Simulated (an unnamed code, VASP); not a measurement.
## Ge: VASP beside the unnamed code

The input POSCAR:

```
Ge
1.0
    3.1040868527      0.0000000000      0.0000000000
   -1.5520434264      2.6882180700      0.0000000000
    0.0000000000      0.0000000000      9.7562929974
Ge
4
Direct
    1.0000000000      0.0000000000      1.0000000000
    1.0000000000      0.0000000000      0.5000000000
    0.3333333333      0.6666666667      0.2500000000
    0.6666666667      0.3333333333      0.7500000000
```

INCAR.step1

```
PREC = Accurate ; ENCUT = 520
ISMEAR = -1 ; SIGMA = 0.1
LREAL = False ; LASPH = True
NELM = 80 ; NBANDS = 36
GGA = PE ; ALGO = Normal
EDIFF = 1E-4 ; LWAVE = True
LCHARG = False
```

File INCAR.step2:

```
PREC = Accurate ; ENCUT = 520
EDIFF = 1E-6 ; ISMEAR = -1
SIGMA = 0.1 ; LREAL = False
LASPH = True ; NELM = 80
ALGO = Normal ; ISIF = 2
LWAVE = False ; LCHARG = False
METAGGA = R2SCAN ; LMIXTAU = True
NBANDS = 36 ; ISTART = 1
```

Contents of KPOINTS:

```
regular mesh
0
Gamma
  13 13 4
```

Input for the unnamed code:

```yaml
crystal:
  lattice:
    - [3.1040868527, 0.0, 0.0]
    - [-1.5520434264, 2.68821807, 0.0]
    - [0.0, 0.0, 9.7562929974]
  atoms:
    - { symbol: Ge, position: [1.0, 0.0, 1.0] }
    - { symbol: Ge, position: [1.0, 0.0, 0.5] }
    - { symbol: Ge, position: [0.3333333333, 0.6666666667, 0.25] }
    - { symbol: Ge, position: [0.6666666667, 0.3333333333, 0.75] }
hamiltonian:
  xc: r2scan
  pseudopotentials:
    kind: paw
    paw:
      Ge: "pseudopotentials/Ge.paw"
basis:
  ecutwfc: 500
  fft_grid_basis: typed
kpoints:
  mp_grid: { grid: [13, 13, 4], shift: [0, 0, 0] }
magnetization:
  spin_polarized: false
scf:
  occupations: { method: fermi_dirac, width: 0.1 }
  lower_state_search: "off"
output:
  stress: true
```

Alike in both runs: task single point; functional r2SCAN; k mesh 13 × 13 × 4; occupations fermi-dirac, width 0.1 eV; no spin polarisation.

|  | VASP | unnamed code |
| --- | --- | --- |
| version | VASP 6.6.1 | unnamed code |
| potentials or method | VASP PAW PBE potentials, release 64 (Ge_d) | plane waves (500 eV) with PAW, scalar-relativistic |
| plane-wave cutoff (eV) | 520 | 500 |
| valence electrons in the cell | 56 | 56 |

|  | VASP | unnamed code | unnamed code less VASP |
| --- | --- | --- | --- |
| pressure (GPa) | -4.3 | -4.2 | +0.10 |
| traceless stress, the component that is largest in VASP (GPa) | 1.42 | 1.43 | +0.007 |

VASP's potentials were made for PBE, not for r2SCAN.

Time and hardware:

|  | VASP | unnamed code |
| --- | --- | --- |
| wall time | not given | 28 s |
| run on | 1 core | 1 thread |
| processor | Intel Xeon 6975P-C (Granite Rapids) | Intel Xeon Platinum 8259CL (Skylake/Cascade Lake) |
| launch command | `mpirun -np 1 vasp_std > vasp.out` | `dft run input.yaml --threads 1 --pin off --max-ram 3584MiB --backend cpu --events-out ev --progress --plain --runs-dir out` |

Each run was timed once on a host shared with other jobs, which can slow it. A time includes anything else that the run computed. The unnamed code was a development build. These times show the scale of the cost.
